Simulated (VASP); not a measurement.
# SiC in VASP: single point with PBE+D3(BJ)

Aim: the single point of SiC with PBE+D3(BJ).

Program: VASP 6.6.1. These are calculated values, not measurements. Logs are shortened: lines on timing, memory, paths and dates and some standing lists are left out, and cuts for length are marked.

## Step 1: The cell of the first run

The cell holds a slab with vacuum, 2 atoms: a = 3.148 Å, b = 3.148 Å, c = 18.200 Å, α = 90.00°, β = 90.00°, γ = 120.00°.

## Step 2: Single point, PBE+D3(BJ)

INCAR reads:

```
ALGO     = Normal         # electronic algorithm
DIPOL    = 0.5 0.5 0.407
EDIFF    = 1E-6           # SCF threshold, eV
ENCUT    = 520            # plane-wave cutoff, eV
GGA      = PE             # functional
GGA_COMPAT= F            
IDIPOL   = 3            
ISIF     = 2              # what is computed and relaxed
ISMEAR   = 0              # smearing method
IVDW     = 12             # dispersion correction
LASPH    = T              # aspherical terms in the spheres
LCHARG   = F              # write CHGCAR
LDIPOL   = T            
LREAL    = F              # projectors in reciprocal space
LWAVE    = F              # write WAVECAR
NBANDS   = 11             # bands
NELM     = 120            # most SCF steps
NELMDL   = -8           
PREC     = Accurate       # precision mode
SIGMA    = 0.04           # smearing width, eV
```

KPOINTS reads:

```
k-points
0
Gamma
  12 12 1
```

POSCAR reads:

```
SiC
1.0
    3.1484574320      0.0000000000      0.0000000000
   -1.5742287160      2.7266441189      0.0000000000
    0.0000000000      0.0000000000     18.2000000000
Si C
1 1
Direct
    0.3333333333      0.6666666667      0.4080494850
    0.6666666667      0.3333333333      0.4068443052
```

Potentials or basis: VASP PAW PBE potentials, release 64 (Si, C).

Run with:

```console
cat potpaw_PBE.64/Si/POTCAR potpaw_PBE.64/C/POTCAR > POTCAR
mpirun -np 1 vasp_std > vasp.out
```

OUTCAR:

```text
EDIFF = 1E-6
   ENCUT = 520
   GGA = PE
   ISIF = 2
   ISMEAR = 0
   IVDW = 12
   LASPH = T
   LREAL = F
   NELM = 120
   NELMDL = -8
   PREC = Accurate
 IVDW          = 12

 ion  position               nearest neighbor table
   1  0.333  0.667  0.408-   2 1.82   2 1.82   2 1.82
   2  0.667  0.333  0.407-   1 1.82   1 1.82   1 1.82

  LATTYP: Found a hexagonal cell.
 ALAT       =     3.1484574320
 C/A-ratio  =     5.7806085656

  Lattice vectors:

 A1 = (   3.1484574320,   0.0000000000,   0.0000000000)
 A2 = (  -1.5742287160,   2.7266441189,   0.0000000000)
 A3 = (   0.0000000000,   0.0000000000,  18.2000000000)

Analysis of symmetry for initial positions (statically):
=====================================================================
 Subroutine PRICEL returns:
 Original cell was already a primitive cell.

 Routine SETGRP: Setting up the symmetry group for a
 hexagonal supercell.

 Subroutine GETGRP returns: Found  6 space group operations
 (whereof  6 operations were pure point group operations)
 out of a pool of 24 trial point group operations.

The static configuration has the point symmetry C_3v.

Analysis of symmetry for dynamics (positions and initial velocities):
=====================================================================
 Subroutine PRICEL returns:
 Original cell was already a primitive cell.

 Routine SETGRP: Setting up the symmetry group for a
 hexagonal supercell.

 Subroutine GETGRP returns: Found  6 space group operations
 (whereof  6 operations were pure point group operations)
 out of a pool of 24 trial point group operations.

The dynamic configuration has the point symmetry C_3v.

 Subroutine INISYM returns: Found  6 space group operations
 (whereof  6 operations are pure point group operations),
 and found     1 'primitive' translations

----------------------------------------------------------------------------------------

                                     Primitive cell

  volume of cell :     156.2420

  direct lattice vectors                    reciprocal lattice vectors
     3.148457432  0.000000000  0.000000000     0.317615855  0.183375600  0.000000000
    -1.574228716  2.726644119  0.000000000     0.000000000  0.366751199  0.000000000
     0.000000000  0.000000000 18.200000000     0.000000000  0.000000000  0.054945055

  length of vectors
     3.148457432  3.148457432 18.200000000     0.366751199  0.366751199  0.054945055

  position of ions in fractional coordinates (direct lattice)
     0.333333333  0.666666667  0.408049485
     0.666666667  0.333333333  0.406844305

  ion indices of the primitive-cell ions
   primitive index   ion index
                 1           1
                 2           2

----------------------------------------------------------------------------------------

 KPOINTS: k-points

Automatic generation of k-mesh.
 Grid dimensions read from file:
 generate k-points for:   12   12    1

 Generating k-lattice:

  Cartesian coordinates                     Fractional coordinates (reciprocal lattice)
     0.026467988  0.015281300  0.000000000     0.083333333  0.000000000  0.000000000
     0.000000000  0.030562600  0.000000000     0.000000000  0.083333333  0.000000000
     0.000000000  0.000000000  0.054945055     0.000000000  0.000000000  1.000000000

  Length of vectors
     0.030562600  0.030562600  0.054945055

  Shift w.r.t. Gamma in fractional coordinates (k-lattice)
     0.000000000  0.000000000  0.000000000

 Subroutine IBZKPT returns following result:
 ===========================================

 Found     19 irreducible k-points:

 Following reciprocal coordinates:
            Coordinates               Weight
  0.000000  0.000000  0.000000      1.000000
  0.083333 -0.000000  0.000000      6.000000
  0.166667  0.000000  0.000000      6.000000
  0.250000  0.000000  0.000000      6.000000
  0.333333  0.000000  0.000000      6.000000
  0.416667 -0.000000  0.000000      6.000000
[... 11 lines left out ...]
  0.333333  0.250000  0.000000     12.000000
  0.333333  0.333333  0.000000      2.000000
   k-points           NKPTS =     19   k-points in BZ     NKDIM =     19   number of bands    NBANDS=     11
   number of dos      NEDOS =    301   number of ions     NIONS =      2
   total plane-waves  NPLWV =  80640
   dimension x,y,z NGX =    24 NGY =   24 NGZ =  140
   dimension x,y,z NGXF=    48 NGYF=   48 NGZF=  280
   ions per type =               1   1
   NGX,Y,Z   is equivalent  to a cutoff of  12.67, 12.67, 12.79 a.u.
   NGXF,Y,Z  is equivalent  to a cutoff of  25.35, 25.35, 25.58 a.u.
 SYSTEM =  unknown system
   PREC   = accura    normal or accurate (medium, high low for compatibility)
   ISTART =      0    job   : 0-new  1-cont  2-samecut
   ICHARG =      2    charge: 1-file 2-atom 10-const
   ISPIN  =      1    spin polarized calculation?
   LNONCOLLINEAR =      F non collinear calculations
   LSORBIT =      F    spin-orbit coupling
   LASPH  =      T    aspherical Exc in radial PAW
   ENCUT  =  520.0 eV  38.22 Ry    6.18 a.u.   5.85  5.85 33.84*2*pi/ulx,y,z
   NELM   =    120;   NELMIN=  2; NELMDL= -8     # of ELM steps
   EDIFF  = 0.1E-05   stopping-criterion for ELM
   LREAL  =      F    real-space projection
   EDIFFG = 0.1E-04   stopping-criterion for IOM
   NSW    =      0    number of steps for IOM
   IBRION =     -1    ionic relax: 0-MD 1-quasi-New 2-CG
   NFREE  =      0    steps in history (QN), initial steepest desc. (CG)
   ISIF   =      2    stress and relaxation
   ISYM   =      2    0-nonsym 1-usesym 2-fastsym
   POTIM  = 0.5000    time-step for ionic-motion
   TEBEG  =    0.0;   TEEND  =   0.0 temperature during run
   PSTRESS=    0.0 pullay stress
   NELECT =       8.0000    total number of electrons
   NUPDOWN=      -1.0000    fix difference up-down
   EMIN   =  10.00;   EMAX   =-10.00  energy-range for DOS
   EFERMI =   0.00;   METHOD = LEGACY
   ISMEAR =     0;   SIGMA  =   0.04  broadening in eV -4-tet -1-fermi 0-gaus
   EFERMI_NEDOS =   21; number of points for ismear=-14 and -15
   IALGO  =     38    algorithm
   IMIX   =      4    mixing-type and parameters
     AMIX     =   0.40;   BMIX     =  1.00
     AMIX_MAG =   1.60;   BMIX_MAG =  1.00
  volume/ion in A,a.u.               =      78.12       527.19
  Fermi-wavevector in a.u.,A,eV,Ry     =   0.607910  1.148782  5.028087  0.369554
  Thomas-Fermi vector in A             =   1.662545
   LORBIT       =      0    0 simple, 1 ext, 2 COOP (PROOUT), +10 PAW based schemes
   GGA     = PE    functional components
   LHFCALC =     F    Hartree Fock is set to
   AEXX    =    0.0000 exact exchange contribution
   IVDW    =    12    specifies the selected vdW correction
   LEPSILON=     F    determine dielectric tensor
   LRPA    =     F    only Hartree local field effects (RPA)
 non-spin polarized calculation
 Gauss-broadening in eV      SIGMA  =   0.04
  energy-cutoff  :      520.00
  volume of cell :      156.24
 maximum number of plane-waves:      4230
 NGX is ok and might be reduce to    24
   NGX = 11   NGY = 11   NGZ = 67

 number of electron       8.0000000 magnetization

 dipolmoment           0.000000      0.000000     -0.004929 electrons x Angstroem

 Free energy of the ion-electron system (eV)
  ---------------------------------------------------
  ext. energy  EPLUGINS =         0.00000000
  ---------------------------------------------------
  free energy    TOTEN  =       -14.01968410 eV

  energy without entropy =      -14.01968410  energy(sigma->0) =      -14.01968410

 E-fermi :  -3.0492     XC(G=0):  -2.3695

 val. band max:       -3.2728688393   @ k =   0.3333   0.3333   0.0000
 cond. band min:      -0.8847870592   @ k =   0.3333   0.3333   0.0000
 fundamental gap:      2.3880817801
 Fermi energy:        -3.0492369071

 k-point     1 :       0.0000    0.0000    0.0000
  band No.  band energies     occupation
      1     -16.7618      2.00000
      2      -6.9014      2.00000
      3      -4.6740      2.00000
      4      -4.6740      2.00000
      5      -0.3133      0.00000
      6       1.4836      0.00000
      7       1.7833      0.00000
      8       2.5348      0.00000
      9       3.1157      0.00000
     10       3.8710      0.00000
     11       3.8710      0.00000

 k-point     2 :       0.0833   -0.0000    0.0000
  band No.  band energies     occupation
      1     -16.6520      2.00000
      2      -6.7862      2.00000
      3      -5.1809      2.00000
      4      -4.8062      2.00000
      5      -0.1079      0.00000
      6       1.6069      0.00000
      7       1.9384      0.00000
      8       2.7003      0.00000
      9       3.2145      0.00000
     10       3.6438      0.00000
     11       4.2209      0.00000

 k-point     3 :       0.1667    0.0000    0.0000
  band No.  band energies     occupation
      1     -16.3262      2.00000
      2      -6.4453      2.00000
      3      -6.3754      2.00000
      4      -5.1335      2.00000
      5       0.3293      0.00000
      6       1.9391      0.00000
      7       2.2643      0.00000
      8       2.7298      0.00000
      9       3.3705      0.00000
     10       3.7256      0.00000
     11       4.5318      0.00000
[... 197 lines left out ...]
 k-point    18 :       0.3333    0.2500    0.0000
  band No.  band energies     occupation
      1     -13.5997      2.00000
      2     -10.5371      2.00000
      3      -8.3568      2.00000
      4      -3.5341      2.00000
      5      -0.7008      0.00000
      6       3.1721      0.00000
      7       3.9509      0.00000
      8       4.8600      0.00000
      9       6.5500      0.00000
     10       6.8562      0.00000
     11       7.2493      0.00000

 k-point    19 :       0.3333    0.3333    0.0000
  band No.  band energies     occupation
      1     -13.3809      2.00000
      2     -10.5574      2.00000
      3      -8.7954      2.00000
      4      -3.2729      2.00000
      5      -0.8848      0.00000
      6       3.5724      0.00000
      7       3.6606      0.00000
      8       5.2945      0.00000
      9       7.0348      0.00000
     10       7.9690      0.00000
     11       8.0995      0.00000

------------------------ aborting loop because EDIFF is reached ----------------------------------------

 vacuum level on the upper side and lower side of the slab       (xc-potential included)        -0.174        -0.082

 Edisp (eV)   -0.23816

 E8    (eV) :    -0.0946

  FORCE on cell =-STRESS in cart. coord.  units (eV):
  Direction    XX          YY          ZZ          XY          YZ          ZX
  --------------------------------------------------------------------------------------
  -------------------------------------------------------------------------------------
  Total      -2.04559    -2.04559    -0.00987     0.00000    -0.00000     0.00000
  in kB     -20.97642   -20.97642    -0.10123     0.00000    -0.00000     0.00000
  external pressure =      -14.02 kB  Pullay stress =        0.00 kB

 VOLUME and BASIS-vectors are now :
 -----------------------------------------------------------------------------
  energy-cutoff  :      520.00
  volume of cell :      156.24
      direct lattice vectors                 reciprocal lattice vectors
     3.148457432  0.000000000  0.000000000     0.317615855  0.183375600  0.000000000
    -1.574228716  2.726644119  0.000000000     0.000000000  0.366751199  0.000000000
     0.000000000  0.000000000 18.200000000     0.000000000  0.000000000  0.054945055

 POSITION                                       TOTAL-FORCE (eV/Angst)
 -----------------------------------------------------------------------------------
     -0.00000      1.81776      7.42650        -0.000000      0.000000     -0.127564
      1.57423      0.90888      7.40457         0.000000     -0.000000      0.127564
 -----------------------------------------------------------------------------------
    total drift:                               -0.000000      0.000000      0.000016

  FREE ENERGIE OF THE ION-ELECTRON SYSTEM (eV)
  ---------------------------------------------------
  free  energy   TOTEN  =       -14.2578411757 eV

  energy  without entropy=      -14.2578411757  energy(sigma->0) =      -14.25784118

 vacuum level on the upper side and lower side of the slab         1.655         1.746
```

It took 1.8 min on 1 thread of Intel Xeon 8259CL, shared host; peak memory 0.28 GiB.

Results:

| Property | Result |
| --- | --- |
| Free energy | -14.2578 eV |
| Largest force | 0.128 eV/Å |
| Band gap on the k mesh | 2.39 eV |
| Dispersion energy per atom | -0.119 eV |

Forces in eV/Å, atoms in the order of the input:
```
Si   0.000  0.000 -0.128
C    0.000  0.000  0.128
```
